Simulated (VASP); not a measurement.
# Hg (I4_1/amd) in VASP: single point with r2SCAN

Aim: the single point of Hg with r2SCAN.

Everything below comes from runs of VASP 6.6.1. Logs are shortened: lines on timing, memory, paths and dates and some standing lists are left out, and cuts for length are marked.

## Step 1: The cell of the first run

The structure is tetragonal, space group I4_1/amd (No. 141). Conventional cell: a = 5.860 Å, b = 5.860 Å, c = 3.145 Å, α = 90.00°, β = 90.00°, γ = 90.00°. Hg (site symmetry -4m2) has 10 Hg at 3.03 to 3.76 Å within 4.0 Å.

## Step 2: Single point, r2SCAN

File POSCAR:

```
Hg
1.0
   -2.9297541400      2.9297541400      1.5725525500
    2.9297541400     -2.9297541400      1.5725525500
    2.9297541400      2.9297541400     -1.5725525500
Hg
2
Direct
    0.7500000000      0.2500000000      0.5000000000
    0.0000000000      0.0000000000      0.0000000000
```

File INCAR.step1:

```
SYSTEM = Hg
PREC = Accurate
ENCUT = 550
ISMEAR = 0
SIGMA = 0.1
LREAL = .FALSE.
LASPH = .TRUE.
NELM = 120
NBANDS = 19
GGA = PE
ALGO = Normal
EDIFF = 1E-5
LWAVE = .TRUE.
LCHARG = .FALSE.
GGA_COMPAT = .FALSE.
```

File INCAR.step2:

```
SYSTEM = Hg
PREC = Accurate
ENCUT = 550
EDIFF = 1E-6
ISMEAR = 0
SIGMA = 0.1
LREAL = .FALSE.
LASPH = .TRUE.
NELM = 120
ALGO = Normal
ISIF = 2
LWAVE = .FALSE.
LCHARG = .FALSE.
METAGGA = R2SCAN
LMIXTAU = .TRUE.
NBANDS = 19
ISTART = 1
GGA_COMPAT = .FALSE.
```

File KPOINTS:

```
regular mesh
0
G
  6 6 6
  0 0 0
```

Potentials or basis: VASP PAW PBE potentials, release 64 (Hg).

Run with:

```console
> cat potpaw_PBE.64/Hg/POTCAR > POTCAR
> cp INCAR.step1 INCAR
> mpirun -np 1 vasp_std > vasp.out
> cp INCAR.step2 INCAR
> mpirun -np 1 vasp_std > vasp.out
```

OUTCAR:

```text
SYSTEM = Hg
   PREC = Accurate
   ENCUT = 550
   EDIFF = 1E-6
   ISMEAR = 0
   LREAL = .FALSE.
   LASPH = .TRUE.
   NELM = 120
   ISIF = 2
   METAGGA = R2SCAN
   ISTART = 1

 ion  position               nearest neighbor table
   1  0.750  0.250  0.500-   2 3.03   2 3.03   2 3.03   2 3.03   2 3.76   2 3.76   2 3.76   2 3.76

   2  0.000  0.000  0.000-   1 3.03   1 3.03   1 3.03   1 3.03   1 3.76   1 3.76   1 3.76   1 3.76

  LATTYP: Found a body centered tetragonal cell.
 ALAT       =     5.8595082800
 C/A-ratio  =     0.5367523945

  Lattice vectors:

 A1 = (  -2.9297541400,   2.9297541400,   1.5725525500)
 A2 = (   2.9297541400,  -2.9297541400,   1.5725525500)
 A3 = (   2.9297541400,   2.9297541400,  -1.5725525500)

Analysis of symmetry for initial positions (statically):
=====================================================================
 Subroutine PRICEL returns:
 Original cell was already a primitive cell.

 Routine SETGRP: Setting up the symmetry group for a
 body centered tetragonal supercell.

 Subroutine GETGRP returns: Found 16 space group operations
 (whereof  8 operations were pure point group operations)
 out of a pool of 16 trial point group operations.

The static configuration has the point symmetry D_2d.
 The point group associated with its full space group is D_4h.

Analysis of symmetry for dynamics (positions and initial velocities):
=====================================================================
 Subroutine PRICEL returns:
 Original cell was already a primitive cell.

 Routine SETGRP: Setting up the symmetry group for a
 body centered tetragonal supercell.

 Subroutine GETGRP returns: Found 16 space group operations
 (whereof  8 operations were pure point group operations)
 out of a pool of 16 trial point group operations.

The dynamic configuration has the point symmetry D_2d.
 The point group associated with its full space group is D_4h.

 Subroutine INISYM returns: Found 16 space group operations
 (whereof  8 operations are pure point group operations),
 and found     1 'primitive' translations

----------------------------------------------------------------------------------------

                                     Primitive cell

  volume of cell :      53.9918

  direct lattice vectors                    reciprocal lattice vectors
[... 79 lines left out ...]
   ISTART =      1    job   : 0-new  1-cont  2-samecut
   ICHARG =      0    charge: 1-file 2-atom 10-const
   ISPIN  =      1    spin polarized calculation?
   LNONCOLLINEAR =      F non collinear calculations
   LSORBIT =      F    spin-orbit coupling
   LASPH  =      T    aspherical Exc in radial PAW
   ENCUT  =  550.0 eV  40.42 Ry    6.36 a.u.   8.47  8.47  8.47*2*pi/ulx,y,z
   NELM   =    120;   NELMIN=  2; NELMDL=  0     # of ELM steps
   EDIFF  = 0.1E-05   stopping-criterion for ELM
   LREAL  =      F    real-space projection
   EDIFFG = 0.1E-04   stopping-criterion for IOM
   NSW    =      0    number of steps for IOM
   IBRION =     -1    ionic relax: 0-MD 1-quasi-New 2-CG
   NFREE  =      0    steps in history (QN), initial steepest desc. (CG)
   ISIF   =      2    stress and relaxation
   ISYM   =      2    0-nonsym 1-usesym 2-fastsym
   POTIM  = 0.5000    time-step for ionic-motion
   TEBEG  =    0.0;   TEEND  =   0.0 temperature during run
   PSTRESS=    0.0 pullay stress
   NELECT =      24.0000    total number of electrons
   NUPDOWN=      -1.0000    fix difference up-down
   EMIN   =  10.00;   EMAX   =-10.00  energy-range for DOS
   EFERMI =   0.00;   METHOD = LEGACY
   ISMEAR =     0;   SIGMA  =   0.10  broadening in eV -4-tet -1-fermi 0-gaus
   EFERMI_NEDOS =   21; number of points for ismear=-14 and -15
   IALGO  =     38    algorithm
   IMIX   =      4    mixing-type and parameters
     AMIX     =   0.40;   BMIX     =  1.00
     AMIX_MAG =   1.60;   BMIX_MAG =  1.00
  volume/ion in A,a.u.               =      27.00       182.18
  Fermi-wavevector in a.u.,A,eV,Ry     =   1.249404  2.361030 21.238820  1.561009
  Thomas-Fermi vector in A             =   2.383446
   LORBIT       =      0    0 simple, 1 ext, 2 COOP (PROOUT), +10 PAW based schemes
   METAGGA = R2SCAN    functional components
   LHFCALC =     F    Hartree Fock is set to
   AEXX    =    0.0000 exact exchange contribution
   IVDW    =     0    specifies the selected vdW correction
   LEPSILON=     F    determine dielectric tensor
   LRPA    =     F    only Hartree local field effects (RPA)
 non-spin polarized calculation
 Gauss-broadening in eV      SIGMA  =   0.10
  energy-cutoff  :      550.00
  volume of cell :       53.99
 maximum number of plane-waves:      1600
 NGX is ok and might be reduce to    36

 number of electron      24.0000002 magnetization

 Free energy of the ion-electron system (eV)
  ---------------------------------------------------
  ext. energy  EPLUGINS =         0.00000000
  ---------------------------------------------------
  free energy    TOTEN  =       -98.71321784 eV

  energy without entropy =      -98.70543362  energy(sigma->0) =      -98.70932573

 E-fermi :   1.9706     XC(G=0): -10.6605

 val. band max:        1.9676084044   @ k =  -0.1667  -0.3333   0.1667
 cond. band min:       1.9747639478   @ k =   0.5000   0.5000   0.3333
 fundamental gap:      0.0071555434
 Fermi energy:         1.9706279034

 k-point     1 :       0.0000    0.0000    0.0000
  band No.  band energies     occupation
      1      -6.7136      2.00000
      2      -6.3210      2.00000
      3      -6.1898      2.00000
      4      -6.0225      2.00000
      5      -5.9371      2.00000
      6      -4.8971      2.00000
[... 505 lines left out ...]
      6      -5.3819      2.00000
[... 11 lines left out ...]
     18      11.4082      0.00000
     19      12.8518      0.00000

 [... further k-points ...]
[... 5 lines left out ...]
  --------------------------------------------------------------------------------------
  -------------------------------------------------------------------------------------
  Total       -0.1155743     -0.1155743      0.0651026      0.0000000      0.0000000      0.0000000
  in kB       -3.4296056     -3.4296056      1.9318869      0.0000000      0.0000000      0.0000000
  external PRESSURE =      -1.6424414 kB  Pullay stress =       0.0000000 kB

 VOLUME and BASIS-vectors are now :
 -----------------------------------------------------------------------------
  energy-cutoff  :      550.00
  volume of cell :       53.99
      direct lattice vectors                 reciprocal lattice vectors
    -2.929754140  2.929754140  1.572552550     0.000000000  0.170662785  0.317954398
     2.929754140 -2.929754140  1.572552550     0.170662785  0.000000000  0.317954398
     2.929754140  2.929754140 -1.572552550     0.170662785  0.170662785  0.000000000

 POSITION                                       TOTAL-FORCE (eV/Angst)
 -----------------------------------------------------------------------------------
      0.00000      2.92975      0.78628        -0.000000      0.000000      0.000000
      0.00000      0.00000      0.00000         0.000000     -0.000000     -0.000000
 -----------------------------------------------------------------------------------
    total drift:                               -0.000000      0.000000     -0.000000

  FREE ENERGIE OF THE ION-ELECTRON SYSTEM (eV)
  ---------------------------------------------------
  free  energy   TOTEN  =       -98.7132178410 eV

  energy  without entropy=      -98.7054336194  energy(sigma->0) =      -98.70932573
```

OUTCAR.step1:

```text
SYSTEM = Hg
   PREC = Accurate
   ENCUT = 550
   ISMEAR = 0
   LREAL = .FALSE.
   LASPH = .TRUE.
[... 754 lines left out ...]
      0.00000      2.92975      0.78628        -0.000000     -0.000000      0.000000
      0.00000      0.00000      0.00000         0.000000      0.000000     -0.000000
 -----------------------------------------------------------------------------------
    total drift:                               -0.000000      0.000000     -0.000000

  FREE ENERGIE OF THE ION-ELECTRON SYSTEM (eV)
  ---------------------------------------------------
  free  energy   TOTEN  =        -0.3209923341 eV

  energy  without entropy=       -0.3138007718  energy(sigma->0) =       -0.31739655
```

Run time: 1.7 min. Hardware: 1 thread of Intel Xeon Platinum 8259CL at 2.50GHz (Skylake/Cascade Lake), shared host; peak memory 0.22 GiB.

Results:

```yaml
Free_energy: -98.7132 eV
Pressure: -0.2 GPa
Band_gap_on_the_k_mesh: zero (bands 12 and 13 overlap by 3.71 eV)
```

Levels at points of the mesh, in eV from the Fermi level:
```
           k point  band 10  band 11  band 12  band 13  band 14  band 15
(0.00, 0.00, 0.00)    -6.44    -6.00     0.97     1.86     1.86     7.86
(0.50, 0.00, 0.00)    -6.24    -2.55    -1.83     2.19     2.39     3.25
(0.50, 0.50, 0.00)    -6.60    -5.65    -5.65     5.61     5.61     6.15
(0.50, 0.50, 0.50)    -6.79    -2.98    -2.98    -1.66    -1.66    10.55
```

Caveat: the k points lie up to 0.38 Å⁻¹ apart, too coarse for converged energies and pressures of a metal; the PAW data sets were made with another functional, which shifts forces and pressure a little; spin-orbit coupling is left out, which moves the levels of the heavy elements.
